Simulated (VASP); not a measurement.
# BiTe3 (R3m) in VASP: single point with PBE-based screened hybrid with 15 % exact exchange

Aim: the single point of BiTe3 with PBE-based screened hybrid with 15 % exact exchange.

All numbers are computed with VASP 6.6.1; they aren't measurements. Logs are shortened: lines on timing, memory, paths and dates and some standing lists are left out, and cuts for length are marked.

## Step 1: The cell of the first run

The structure is trigonal, space group R3m (No. 160). Conventional cell: a = 4.334 Å, b = 4.334 Å, c = 24.678 Å, α = 90.00°, β = 90.00°, γ = 120.00°. Within 4.4 Å of Bi (site symmetry 3m) lie 7 Te at 3.17 to 4.16 Å and 6 Bi at 4.33 Å. Within 4.4 Å of Te (site symmetry 3m) lie 12 Te at 3.28 to 4.33 Å and 1 Bi at 4.16 Å. Te (site symmetry 3m) has 3 Bi at 3.22 Å and 10 Te at 3.29 to 4.33 Å within 4.4 Å. Within 4.4 Å of Te (site symmetry 3m) lie 3 Bi at 3.17 Å and 10 Te at 3.28 to 4.33 Å.

## Step 2: Single point, PBE-based screened hybrid with 15 % exact exchange

POSCAR

```
BiTe3
1.0
    2.1669810639      1.2511071005      8.2259873956
   -2.1669810639      1.2511071005      8.2259873956
    0.0000000000     -2.5022142011      8.2259873956
Bi Te
1 3
Direct
    0.6073758350      0.6073758350      0.6073758350
    0.7760867484      0.7760867484      0.7760867484
    0.0225643448      0.0225643448      0.0225643448
    0.1954740718      0.1954740718      0.1954740718
```

INCAR.step1

```
SYSTEM = BiTe3
  ALGO = Normal
  EDIFF = 1E-5
  ENCUT = 400
  GGA = PE
  GGA_COMPAT = .False.
  ISIF = 2
  ISMEAR = 0
  LASPH = .True.
  LREAL = .False.
  LUSENCCL = .False.
  LWAVE = .True.
  NBANDS = 24
  NELM = 120
  PREC = Accurate
  SIGMA = 0.05
```

INCAR.step2

```
SYSTEM = BiTe3
  AEXX = 0.15
  ALGO = Normal
  EDIFF = 1E-6
  ENCUT = 400
  GGA = PE
  GGA_COMPAT = .False.
  HFSCREEN = 0.3
  ISIF = 2
  ISMEAR = 0
  ISTART = 1
  LASPH = .True.
  LCHARG = .True.
  LELF = .True.
  LHFCALC = .True.
  LREAL = .False.
  LUSENCCL = .False.
  LVHAR = .True.
  LWAVE = .False.
  NBANDS = 24
  NELM = 120
  PREC = Accurate
  PRECFOCK = Normal
  SIGMA = 0.05
```

KPOINTS

```
k-points
0
Gamma
  6 6 6
  0 0 0
```

Potentials or basis: VASP PAW PBE potentials, release 64 (Bi_d, Te).

On the command line:

```
> cat potpaw_PBE.64/Bi_d/POTCAR potpaw_PBE.64/Te/POTCAR > POTCAR
> cp INCAR.step1 INCAR
> mpirun -np 1 vasp_std > vasp.out
> cp INCAR.step2 INCAR
> mpirun -np 1 vasp_std > vasp.out
```

OUTCAR:

```text
SYSTEM = BiTe3
   AEXX = 0.15
   EDIFF = 1E-6
   ENCUT = 400
   GGA = PE
   HFSCREEN = 0.3
   ISIF = 2
   ISMEAR = 0
   ISTART = 1
   LASPH = .True.
   LHFCALC = .True.
   LREAL = .False.
   NELM = 120
   PREC = Accurate
   PRECFOCK = Normal

 ion  position               nearest neighbor table
   1  0.607  0.607  0.607-   4 3.17   4 3.17   4 3.17   3 3.22   3 3.22   3 3.22
   2  0.776  0.776  0.776-   4 3.28   4 3.28   4 3.28   3 3.29   3 3.29   3 3.29
   3  0.023  0.023  0.023-   1 3.22   1 3.22   1 3.22   2 3.29   2 3.29   2 3.29
   4  0.195  0.195  0.195-   1 3.17   1 3.17   1 3.17   2 3.28   2 3.28   2 3.28

  LATTYP: Found a trigonal (rhomboedric) cell.
 ALAT       =     8.5981361085
 COS(alpha) =     0.8729626000

  Lattice vectors:

 A1 = (   2.1669810639,   1.2511071005,   8.2259873956)
 A2 = (  -2.1669810639,   1.2511071005,   8.2259873956)
 A3 = (   0.0000000000,  -2.5022142011,   8.2259873956)

Analysis of symmetry for initial positions (statically):
=====================================================================
 Subroutine PRICEL returns:
 Original cell was already a primitive cell.

 Routine SETGRP: Setting up the symmetry group for a
 trigonal (rhombohedral) supercell.

 Subroutine GETGRP returns: Found  6 space group operations
 (whereof  6 operations were pure point group operations)
 out of a pool of 12 trial point group operations.

The static configuration has the point symmetry C_3v.

Analysis of symmetry for dynamics (positions and initial velocities):
=====================================================================
 Subroutine PRICEL returns:
 Original cell was already a primitive cell.

 Routine SETGRP: Setting up the symmetry group for a
 trigonal (rhombohedral) supercell.

 Subroutine GETGRP returns: Found  6 space group operations
 (whereof  6 operations were pure point group operations)
 out of a pool of 12 trial point group operations.

The dynamic configuration has the point symmetry C_3v.

 Subroutine INISYM returns: Found  6 space group operations
 (whereof  6 operations are pure point group operations),
 and found     1 'primitive' translations

----------------------------------------------------------------------------------------

                                     Primitive cell

  volume of cell :     133.8101

  direct lattice vectors                    reciprocal lattice vectors
     2.166981064  1.251107101  8.225987396     0.230735750  0.133215347  0.040521984
    -2.166981064  1.251107101  8.225987396    -0.230735750  0.133215347  0.040521984
     0.000000000 -2.502214201  8.225987396     0.000000000 -0.266430694  0.040521984

  length of vectors
     8.598136109  8.598136109  8.598136109     0.269494612  0.269494612  0.269494612

  position of ions in fractional coordinates (direct lattice)
     0.607375835  0.607375835  0.607375835
     0.776086748  0.776086748  0.776086748
     0.022564345  0.022564345  0.022564345
     0.195474072  0.195474072  0.195474072

  ion indices of the primitive-cell ions
   primitive index   ion index
                 1           1
                 2           2
                 3           3
                 4           4

----------------------------------------------------------------------------------------

 KPOINTS: k-points

Automatic generation of k-mesh.
 Grid dimensions read from file:
 generate k-points for:    6    6    6

 Generating k-lattice:

  Cartesian coordinates                     Fractional coordinates (reciprocal lattice)
     0.038455958  0.022202558  0.006753664     0.166666667  0.000000000  0.000000000
    -0.038455958  0.022202558  0.006753664     0.000000000  0.166666667  0.000000000
     0.000000000 -0.044405116  0.006753664     0.000000000  0.000000000  0.166666667

  Length of vectors
     0.044915769  0.044915769  0.044915769

  Shift w.r.t. Gamma in fractional coordinates (k-lattice)
     0.000000000  0.000000000  0.000000000

 Subroutine IBZKPT returns following result:
 ===========================================

 Found     32 irreducible k-points:

 Following reciprocal coordinates:
            Coordinates               Weight
  0.000000  0.000000  0.000000      1.000000
  0.166667  0.000000  0.000000      6.000000
  0.333333  0.000000  0.000000      6.000000
  0.500000  0.000000  0.000000      3.000000
  0.166667  0.166667  0.000000      6.000000
  0.333333  0.166667  0.000000     12.000000
[... 16 lines left out ...]
  0.500000  0.500000  0.166667      6.000000
 -0.333333  0.500000  0.166667     12.000000
 [... further k-points ...]
   k-points           NKPTS =     32   k-points in BZ     NKDIM =    216   number of bands    NBANDS=     24
   number of dos      NEDOS =    301   number of ions     NIONS =      4
   total plane-waves  NPLWV = 175616
   dimension x,y,z NGX =    56 NGY =   56 NGZ =   56
   dimension x,y,z NGXF=   112 NGYF=  112 NGZF=  112
   ions per type =               1   3
   NGX,Y,Z   is equivalent  to a cutoff of  10.83, 10.83, 10.83 a.u.
   NGXF,Y,Z  is equivalent  to a cutoff of  21.66, 21.66, 21.66 a.u.
 SYSTEM =  BiTe3
   PREC   = accura    normal or accurate (medium, high low for compatibility)
   ISTART =      1    job   : 0-new  1-cont  2-samecut
   ICHARG =      0    charge: 1-file 2-atom 10-const
   ISPIN  =      1    spin polarized calculation?
   LNONCOLLINEAR =      F non collinear calculations
   LSORBIT =      F    spin-orbit coupling
   LASPH  =      T    aspherical Exc in radial PAW
   ENCUT  =  400.0 eV  29.40 Ry    5.42 a.u.  14.02 14.02 14.02*2*pi/ulx,y,z
   NELM   =    120;   NELMIN=  2; NELMDL=  0     # of ELM steps
   EDIFF  = 0.1E-05   stopping-criterion for ELM
   LREAL  =      F    real-space projection
   EDIFFG = 0.1E-04   stopping-criterion for IOM
   NSW    =      0    number of steps for IOM
   IBRION =     -1    ionic relax: 0-MD 1-quasi-New 2-CG
   NFREE  =      0    steps in history (QN), initial steepest desc. (CG)
   ISIF   =      2    stress and relaxation
   ISYM   =      3    0-nonsym 1-usesym 2-fastsym
   POTIM  = 0.5000    time-step for ionic-motion
   TEBEG  =    0.0;   TEEND  =   0.0 temperature during run
   PSTRESS=    0.0 pullay stress
   NELECT =      33.0000    total number of electrons
   NUPDOWN=      -1.0000    fix difference up-down
   EMIN   =  10.00;   EMAX   =-10.00  energy-range for DOS
   EFERMI =   0.00;   METHOD = LEGACY
   ISMEAR =     0;   SIGMA  =   0.05  broadening in eV -4-tet -1-fermi 0-gaus
   EFERMI_NEDOS =   21; number of points for ismear=-14 and -15
   IALGO  =     38    algorithm
   IMIX   =      1    mixing-type and parameters
     AMIX     =   0.40;   BMIX     =  1.00
     AMIX_MAG =   1.60;   BMIX_MAG =  1.00
  volume/ion in A,a.u.               =      33.45       225.75
  Fermi-wavevector in a.u.,A,eV,Ry     =   1.026636  1.940061 14.340290  1.053982
  Thomas-Fermi vector in A             =   2.160539
   LORBIT       =      0    0 simple, 1 ext, 2 COOP (PROOUT), +10 PAW based schemes
   GGA     = PE    functional components
   LHFCALC =     T    Hartree Fock is set to
   PRECFOCK=normal    Normal, Fast or Accurate (Low or Medium for compatibility)
   ENCUT4O =  -1.0   cutoff for four orbital integrals eV
   NKREDX  =     1    reduce k-point grid by
   NKREDY  =     1    reduce k-point grid by
   NKREDZ  =     1    reduce k-point grid by
   AEXX    =    0.1500 exact exchange contribution
   HFSCREEN=    0.3000 screening length (either q_TF or 0.3 A-1)
   HFSCREENC=   0.3000 screening length for correlation (either q_TF or 0.3 A-1)
   ENCUTFOCK=  -1.0 apply spherical cutoff to Coloumb kernel
   IVDW    =     0    specifies the selected vdW correction
   LEPSILON=     F    determine dielectric tensor
   LRPA    =     F    only Hartree local field effects (RPA)
 non-spin polarized calculation
 Gauss-broadening in eV      SIGMA  =   0.05
  energy-cutoff  :      400.00
  volume of cell :      133.81
 maximum number of plane-waves:      2446
  NGX = 48; NGY = 48; NGZ = 48

 number of electron      32.9999994 magnetization

 Free energy of the ion-electron system (eV)
  ---------------------------------------------------
  ext. energy  EPLUGINS =         0.00000000
  ---------------------------------------------------
  free energy    TOTEN  =       -14.40684432 eV

  energy without entropy =      -14.40368840  energy(sigma->0) =      -14.40526636

 E-fermi :   6.1850     XC(G=0):  -8.5031

 val. band max:        6.1783171873   @ k =   0.5000   0.5000   0.1667
 cond. band min:       6.1868429473   @ k =   0.1667   0.1667   0.1667
 fundamental gap:      0.0085257600
 Fermi energy:         6.1849807762

 k-point     1 :       0.0000    0.0000    0.0000
  band No.  band energies     occupation
      1     -18.0478      2.00000
      2     -18.0478      2.00000
      3     -18.0444      2.00000
      4     -18.0335      2.00000
      5     -18.0335      2.00000
      6      -7.9409      2.00000
[... 16 lines left out ...]
     23      12.1278      0.00000
     24      12.5646      0.00000

 k-point     2 :       0.1667    0.0000    0.0000
  band No.  band energies     occupation
      1     -18.0508      2.00000
      2     -18.0466      2.00000
      3     -18.0424      2.00000
      4     -18.0340      2.00000
      5     -18.0311      2.00000
      6      -7.6855      2.00000
[... 16 lines left out ...]
     23      11.2533      0.00000
     24      12.6442      0.00000

 k-point     3 :       0.3333    0.0000    0.0000
  band No.  band energies     occupation
      1     -18.0573      2.00000
      2     -18.0459      2.00000
      3     -18.0407      2.00000
      4     -18.0323      2.00000
      5     -18.0248      2.00000
      6      -6.9601      2.00000
[... 16 lines left out ...]
     23      12.2547      0.00000
     24      13.0609      0.00000
[... 514 lines left out ...]
 k-point    23 :       0.5000    0.5000    0.1667
  band No.  band energies     occupation
      1     -18.0573      2.00000
      2     -18.0460      2.00000
      3     -18.0407      2.00000
      4     -18.0323      2.00000
      5     -18.0248      2.00000
      6      -6.7640      2.00000
[... 16 lines left out ...]
     23      12.5499      0.00000
     24      13.4817      0.00000

 k-point    24 :      -0.3333    0.5000    0.1667
  band No.  band energies     occupation
      1     -18.0576      2.00000
      2     -18.0482      2.00000
      3     -18.0383      2.00000
      4     -18.0313      2.00000
      5     -18.0235      2.00000
      6      -6.1490      2.00000
[... 16 lines left out ...]
     23      12.5928      0.00000
     24      13.1953      0.00000

 [... further k-points ...]

------------------------ aborting loop because EDIFF is reached ----------------------------------------

  FORCE on cell =-STRESS in cart. coord.  units (eV):
  Direction    XX          YY          ZZ          XY          YZ          ZX
  --------------------------------------------------------------------------------------
  -------------------------------------------------------------------------------------
  Total       -0.8512941     -0.8512941     -1.0675807      0.0000000      0.0000000      0.0000000
  in kB      -10.1929827    -10.1929827    -12.7826942      0.0000000      0.0000000      0.0000000
  external PRESSURE =     -11.0562199 kB  Pullay stress =       0.0000000 kB

 VOLUME and BASIS-vectors are now :
 -----------------------------------------------------------------------------
  energy-cutoff  :      400.00
  volume of cell :      133.81
      direct lattice vectors                 reciprocal lattice vectors
     2.166981064  1.251107101  8.225987396     0.230735750  0.133215347  0.040521984
    -2.166981064  1.251107101  8.225987396    -0.230735750  0.133215347  0.040521984
     0.000000000 -2.502214201  8.225987396     0.000000000 -0.266430694  0.040521984

 POSITION                                       TOTAL-FORCE (eV/Angst)
 -----------------------------------------------------------------------------------
      0.00000     -0.00000     14.98880         0.000000      0.000000     -0.010240
      0.00000     -0.00000     19.15224         0.000000     -0.000000      0.012742
      0.00000     -0.00000      0.55684         0.000000      0.000000     -0.016595
      0.00000     -0.00000      4.82390         0.000000     -0.000000      0.014093
 -----------------------------------------------------------------------------------
    total drift:                               -0.000001     -0.000001      0.000350

  FREE ENERGIE OF THE ION-ELECTRON SYSTEM (eV)
  ---------------------------------------------------
  free  energy   TOTEN  =       -14.4068443167 eV

  energy  without entropy=      -14.4036884010  energy(sigma->0) =      -14.40526636
```

Run time: 1.7 h. Hardware: 1 × NVIDIA H100 80GB with 1 thread of Intel Xeon Platinum 8481C at 2.70GHz (Sapphire Rapids), shared host; peak memory 1.3 GiB.

Results:

```yaml
Free_energy: -14.4068 eV
Pressure: -1.1 GPa
Largest_force: 0.017 eV/Å
Band_gap_on_the_k_mesh: zero (an odd number of electrons rules out a gap without spin polarisation)
```

Forces in eV/Å, atoms in the order of the input:
```
Bi   0.000  0.000 -0.010
Te   0.000  0.000  0.013
Te   0.000  0.000 -0.017
Te   0.000  0.000  0.014
```

Levels at points of the mesh, in eV from the Fermi level:
```tsv
k point	band 13	band 14	band 15	band 16	band 17	band 18	band 19	band 20	band 21	band 22
(0.00, 0.00, 0.00)	-1.18	-1.18	-0.99	-0.49	-0.49	-0.44	1.64	1.64	2.76	3.83
(0.50, 0.00, 0.00)	-3.05	-2.48	-2.07	-0.84	-0.62	0.60	1.98	2.59	2.84	4.23
(0.50, 0.50, 0.00)	-3.71	-3.35	-1.68	-1.08	0.02	0.35	2.41	3.05	3.21	3.54
(0.50, 0.50, 0.50)	-2.08	-1.74	-1.74	0.02	0.02	1.09	1.52	1.52	1.60	5.01
```

Caveat: the PAW data sets were made with another functional, which shifts forces and pressure a little; spin-orbit coupling is left out, which moves the levels of the heavy elements.
